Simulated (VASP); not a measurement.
# Pt in VASP: notebook

Runs on Pt. Level: PBEsol. Tasks: relaxation of cell and atoms, single point.

Everything below comes from runs of VASP 6.6.1. Logs are shortened: lines on timing, memory, paths and dates and some standing lists are left out, and cuts for length are marked.

## 1. The cell of the first run

The structure is cubic, space group Fm-3m (No. 225). Conventional cell: a = 3.922 Å, b = 3.922 Å, c = 3.922 Å, α = 90.00°, β = 90.00°, γ = 90.00°. Within 3.7 Å of Pt (site symmetry m-3m) lie 12 Pt at 2.77 Å.

## 2. Relaxation of cell and atoms, PBEsol

The input, INCAR:

```
PREC = Accurate
ENCUT = 500
EDIFF = 1E-7
ISMEAR = 1
SIGMA = 0.15
LREAL = F
LASPH = T
NELM = 120
ALGO = Normal
ISIF = 3
LWAVE = F
LCHARG = F
GGA = PS
IBRION = 2
NSW = 80
EDIFFG = -0.01
ISYM = 0
GGA_COMPAT = F
NELMIN = 4
```

The input, KPOINTS:

```
Automatic mesh
0
Gamma
  6 6 6
  0.5 0.5 0.5
```

The input, POSCAR:

```
Pt
1.0
    0.0000000000      1.9609000000      1.9609000000
    1.9609000000      0.0000000000      1.9609000000
    1.9609000000      1.9609000000      0.0000000000
Pt
1
Direct
    0.0000000000      0.0000000000      0.0000000000
```

Potentials or basis: VASP PAW PBE potentials, release 64 (Pt).

Launch:

```bash
cat potpaw_PBE.64/Pt/POTCAR > POTCAR
mpirun -np 1 vasp_std > vasp.out
```

OUTCAR:

```text
PREC = Accurate
   ENCUT = 500
   EDIFF = 1E-7
   ISMEAR = 1
   LREAL = F
   LASPH = T
   NELM = 120
   ISIF = 3
   GGA = PS
   IBRION = 2
   NSW = 80
   EDIFFG = -0.01
   ISYM = 0
   NELMIN = 4

 ion  position               nearest neighbor table
   1  0.000  0.000  0.000-

IMPORTANT INFORMATION: All symmetrisations will be switched off!
NOSYMM: (Re-)initialisation of all symmetry stuff for point group C_1.

----------------------------------------------------------------------------------------

                                     Primitive cell

  volume of cell :      15.0798

  direct lattice vectors                    reciprocal lattice vectors
     0.000000000  1.960900000  1.960900000    -0.254984956  0.254984956  0.254984956
     1.960900000  0.000000000  1.960900000     0.254984956 -0.254984956  0.254984956
     1.960900000  1.960900000  0.000000000     0.254984956  0.254984956 -0.254984956

  length of vectors
     2.773131374  2.773131374  2.773131374     0.441646899  0.441646899  0.441646899

  position of ions in fractional coordinates (direct lattice)
     0.000000000  0.000000000  0.000000000

  ion indices of the primitive-cell ions
   primitive index   ion index
                 1           1

----------------------------------------------------------------------------------------

 KPOINTS: Automatic mesh

Automatic generation of k-mesh.
 Grid dimensions read from file:
 generate k-points for:    6    6    6

 Generating k-lattice:

  Cartesian coordinates                     Fractional coordinates (reciprocal lattice)
    -0.042497493  0.042497493  0.042497493     0.166666667  0.000000000  0.000000000
     0.042497493 -0.042497493  0.042497493     0.000000000  0.166666667  0.000000000
     0.042497493  0.042497493 -0.042497493     0.000000000  0.000000000  0.166666667

  Length of vectors
     0.073607816  0.073607816  0.073607816

  Shift w.r.t. Gamma in fractional coordinates (k-lattice)
     0.500000000  0.500000000  0.500000000

 Subroutine IBZKPT returns following result:
 ===========================================

 Found    432 irreducible k-points:

 Following reciprocal coordinates:
            Coordinates               Weight
  0.083333  0.083333  0.083333      2.000000
[... 55 lines left out ...]
   EMIN   =  10.00;   EMAX   =-10.00  energy-range for DOS
   EFERMI =   0.00;   METHOD = LEGACY
   ISMEAR =     1;   SIGMA  =   0.15  broadening in eV -4-tet -1-fermi 0-gaus
   EFERMI_NEDOS =   21; number of points for ismear=-14 and -15
   IALGO  =     38    algorithm
   IMIX   =      4    mixing-type and parameters
     AMIX     =   0.40;   BMIX     =  1.00
     AMIX_MAG =   1.60;   BMIX_MAG =  1.00
  volume/ion in A,a.u.               =      15.08       101.76
  Fermi-wavevector in a.u.,A,eV,Ry     =   1.427609  2.697791 27.729605  2.038068
  Thomas-Fermi vector in A             =   2.547760
   LORBIT       =      0    0 simple, 1 ext, 2 COOP (PROOUT), +10 PAW based schemes
   GGA     = PS    functional components
   LHFCALC =     F    Hartree Fock is set to
   AEXX    =    0.0000 exact exchange contribution
   IVDW    =     0    specifies the selected vdW correction
   LEPSILON=     F    determine dielectric tensor
   LRPA    =     F    only Hartree local field effects (RPA)
 conjugate gradient relaxation of ions
 non-spin polarized calculation
 Methfessel and Paxton  Order N= 1 SIGMA  =   0.15
  energy-cutoff  :      500.00
  volume of cell :       15.08
 maximum number of plane-waves:       389
   NGX = 11   NGY = 11   NGZ = 11

--------------------------------------- Ionic step        1  -------------------------------------------

 number of electron      10.0000001 magnetization

 Free energy of the ion-electron system (eV)
  ---------------------------------------------------
  ext. energy  EPLUGINS =         0.00000000
  ---------------------------------------------------
  free energy    TOTEN  =        -6.98082701 eV

  energy without entropy =       -6.98175428  energy(sigma->0) =       -6.98113610

------------------------ aborting loop because EDIFF is reached ----------------------------------------

  FORCE on cell =-STRESS in cart. coord.  units (eV):
  Direction    XX          YY          ZZ          XY          YZ          ZX
  --------------------------------------------------------------------------------------
  -------------------------------------------------------------------------------------
  Total       -0.1389597     -0.1389597     -0.1389609     -0.0000009     -0.0000010     -0.0000010
  in kB      -14.7639673    -14.7639654    -14.7640923     -0.0000954     -0.0001087     -0.0001062
  external PRESSURE =     -14.7640083 kB  Pullay stress =       0.0000000 kB
[... 57 lines left out ...]
--------------------------------------- Ionic step        3  -------------------------------------------

 number of electron      10.0000001 magnetization

 Free energy of the ion-electron system (eV)
  ---------------------------------------------------
  ext. energy  EPLUGINS =         0.00000000
  ---------------------------------------------------
  free energy    TOTEN  =        -6.98119018 eV

  energy without entropy =       -6.98209746  energy(sigma->0) =       -6.98149260

 E-fermi :  11.2072     XC(G=0): -13.6577

 val. band max:       11.1858861258   @ k =   0.4167   0.4167   0.2500
 cond. band min:      11.2359649413   @ k =  -0.3333   0.0833  -0.3333
 fundamental gap:      0.0500788155
 Fermi energy:        11.2071936269

 k-point     1 :       0.0833    0.0833    0.0833
  band No.  band energies     occupation
      1       1.1207      2.00000
      2       7.2433      2.00000
      3       7.4754      2.00000
      4       7.4754      2.00000
      5       9.5049      2.00000
      6       9.5049      2.00000
      7      26.2379      0.00000
      8      29.4562      0.00000
      9      31.2239      0.00000
[... 265 lines left out ...]
 k-point    24 :       0.3333    0.0000   -0.0833
  band No.  band energies     occupation
      1       3.9331      2.00000
      2       7.3669      2.00000
      3       7.6497      2.00000
      4       7.9238      2.00000
      5      10.2048      2.00000
      6      11.4425     -0.04905
      7      20.5724      0.00000
      8      26.5378      0.00000
      9      29.9121      0.00000

 [... further k-points ...]

------------------------ aborting loop because EDIFF is reached ----------------------------------------

  FORCE on cell =-STRESS in cart. coord.  units (eV):
  Direction    XX          YY          ZZ          XY          YZ          ZX
  --------------------------------------------------------------------------------------
  -------------------------------------------------------------------------------------
  Total       -0.0001150     -0.0001150     -0.0001159     -0.0000010     -0.0000010     -0.0000010
  in kB       -0.0122838     -0.0122809     -0.0123737     -0.0001083     -0.0001035     -0.0001073
  external PRESSURE =      -0.0123128 kB  Pullay stress =       0.0000000 kB
[... 16 lines left out ...]
  FREE ENERGIE OF THE ION-ELECTRON SYSTEM (eV)
  ---------------------------------------------------
  free  energy   TOTEN  =        -6.9811901769 eV

  energy  without entropy=       -6.9820974604  energy(sigma->0) =       -6.98149260

 reached required accuracy - stopping structural energy minimisation
```

It took 2.2 min on 1 thread of Intel Xeon 8481C, shared host; peak memory 0.18 GiB.

What came out:

| Property | Result |
| --- | --- |
| Free energy | -6.9812 eV |
| Relaxed volume | 15.00 Å³/atom |
| Relaxed cell | a = 2.768 Å, b = 2.768 Å, c = 2.768 Å, α = 60.00°, β = 60.00°, γ = 60.00° |
| Space group after relaxing (to 0.1 Å) | Fm-3m (No. 225) |
| Energy gained by relaxing | 0.4 meV/atom |
| Ionic steps | 3 |
| Pressure after relaxing | 0.0 GPa |
| Band gap on the k mesh | zero (bands 5 and 6 overlap by 2.07 eV) |

The path:
```csv
step,energy change (eV),largest force (eV/Å),pressure (GPa),volume (Å³)
1,0.0000,0.0000,-1.48,15.08
2,0.0028,0.0000,4.55,14.78
3,-0.0004,0.0000,0.00,15.00
```

Final structure:
```cif
data_structure
_symmetry_space_group_name_H-M 'P 1'
_symmetry_Int_Tables_number 1
_cell_length_a 2.7684
_cell_length_b 2.7684
_cell_length_c 2.7684
_cell_angle_alpha 60.000
_cell_angle_beta 60.000
_cell_angle_gamma 60.000
_cell_volume 15.00
loop_
_atom_site_label
_atom_site_type_symbol
_atom_site_fract_x
_atom_site_fract_y
_atom_site_fract_z
_atom_site_occupancy
Pt1 Pt 0.00000 0.00000 0.00000 1
```

Caveat: the k points lie up to 0.46 Å⁻¹ apart in the final cell, too coarse for converged energies and pressures of a metal; the PAW data sets were made with another functional, which shifts forces and pressure a little; spin-orbit coupling is left out, which moves the levels of the heavy elements.

## 3. Single point, PBEsol

This run uses another cell than the first one, of 14.92 Å³/atom.

The input, INCAR:

```
SYSTEM = Pt
ALGO = Normal
EDIFF = 1E-6
ENCUT = 500
GGA = PS
GGA_COMPAT = .FALSE.
ISIF = 2
ISMEAR = 1
ISYM = 0
LASPH = .TRUE.
LCHARG = .FALSE.
LREAL = .FALSE.
LWAVE = .FALSE.
NBANDS = 11
NELM = 120
PREC = Accurate
SIGMA = 0.15
```

KPOINTS is that of step 2.

The input, POSCAR:

```
Pt
1.0
    0.0327129530      1.9706414723      1.9706414723
    1.9706414723      0.0327129530      1.9706414723
    1.9706414723      1.9706414723      0.0327129530
Pt
1
Direct
    0.0000000000      0.0000000000      0.0000000000
```

Potentials or basis: VASP PAW PBE potentials, release 64 (Pt).

Launch:

```bash
cat potpaw_PBE.64/Pt/POTCAR > POTCAR
mpirun -np 1 vasp_std > vasp.out
```

OUTCAR:

```text
SYSTEM = Pt
   EDIFF = 1E-6
   ENCUT = 500
   GGA = PS
   ISIF = 2
   ISMEAR = 1
   ISYM = 0
   LASPH = .TRUE.
   LREAL = .FALSE.
   NELM = 120
   PREC = Accurate

 ion  position               nearest neighbor table
   1  0.000  0.000  0.000-

IMPORTANT INFORMATION: All symmetrisations will be switched off!
NOSYMM: (Re-)initialisation of all symmetry stuff for point group C_1.

----------------------------------------------------------------------------------------

[... 486 lines left out ...]

  FORCE on cell =-STRESS in cart. coord.  units (eV):
  Direction    XX          YY          ZZ          XY          YZ          ZX
  --------------------------------------------------------------------------------------
  -------------------------------------------------------------------------------------
  Total        0.1524387      0.1524398      0.1524370     -0.0013982     -0.0013912     -0.0013901
  in kB       16.3645097     16.3646288     16.3643220     -0.1500972     -0.1493432     -0.1492299
  external PRESSURE =      16.3644868 kB  Pullay stress =       0.0000000 kB

 VOLUME and BASIS-vectors are now :
 -----------------------------------------------------------------------------
  energy-cutoff  :      500.00
  volume of cell :       14.92
      direct lattice vectors                 reciprocal lattice vectors
     0.032712953  1.970641472  1.970641472    -0.260131306  0.255883599  0.255883599
     1.970641472  0.032712953  1.970641472     0.255883599 -0.260131306  0.255883599
     1.970641472  1.970641472  0.032712953     0.255883599  0.255883599 -0.260131306

 POSITION                                       TOTAL-FORCE (eV/Angst)
 -----------------------------------------------------------------------------------
      0.00000      0.00000      0.00000         0.000000      0.000001     -0.000001
 -----------------------------------------------------------------------------------
    total drift:                                0.000000      0.000001     -0.000001

  FREE ENERGIE OF THE ION-ELECTRON SYSTEM (eV)
  ---------------------------------------------------
  free  energy   TOTEN  =        -6.9859938738 eV

  energy  without entropy=       -6.9863413360  energy(sigma->0) =       -6.98610969
```

It took 11 s on 1 thread of Intel Xeon 8481C, shared host; peak memory 0.14 GiB.

What came out:

* Free energy: -6.9860 eV
* Pressure: 1.6 GPa
* Band gap on the k mesh: zero (bands 5 and 6 overlap by 2.12 eV)

Caveat: the k points lie up to 0.47 Å⁻¹ apart, too coarse for converged energies and pressures of a metal; the PAW data sets were made with another functional, which shifts forces and pressure a little; spin-orbit coupling is left out, which moves the levels of the heavy elements.

## 4. Single point, PBEsol

This run uses another cell than the first one, of 14.83 Å³/atom.

The input, INCAR:

```
SYSTEM = Pt
PREC = Accurate ; ENCUT = 500
EDIFF = 1E-6 ; ISMEAR = 1
SIGMA = 0.15 ; LREAL = .False.
LASPH = .True. ; NELM = 120
ALGO = Normal ; ISIF = 2
LWAVE = .False. ; LCHARG = .False.
GGA = PS ; ISYM = 0
NBANDS = 11 ; GGA_COMPAT = .False.
```

KPOINTS is that of step 3.

The input, POSCAR:

```
Pt
1.0
    0.0320105963      1.9660218828      1.9660218828
    1.9660218828      0.0320105963      1.9660218828
    1.9660218828      1.9660218828      0.0320105963
Pt
1
Direct
    0.0000000000      0.0000000000      0.0000000000
```

Launch:

```bash
cat potpaw_PBE.64/Pt/POTCAR > POTCAR
mpirun -np 1 vasp_std > vasp.out
```

It took 10 s on 1 thread of Intel Xeon 8481C, shared host; peak memory 0.13 GiB.

Results (log left out):

```
Free energy            : -6.9843 eV
Pressure               : 3.6 GPa
Band gap on the k mesh : zero (bands 5 and 6 overlap by 2.15 eV)
```

Levels at points of the mesh, in eV from the Fermi level:
```csv
k point,band 1,band 2,band 3,band 4,band 5,band 6,band 7,band 8,band 9,band 10
"(0.08, 0.08, 0.08)",-10.21,-4.20,-3.71,-3.71,-1.68,-1.68,14.97,17.93,20.33,20.33
```

Caveat: the k points lie up to 0.47 Å⁻¹ apart, too coarse for converged energies and pressures of a metal; the PAW data sets were made with another functional, which shifts forces and pressure a little; spin-orbit coupling is left out, which moves the levels of the heavy elements.

[end of part 1 of 2]

The gap in the log of VASP goes by the Fermi energy; the results here count the filled bands.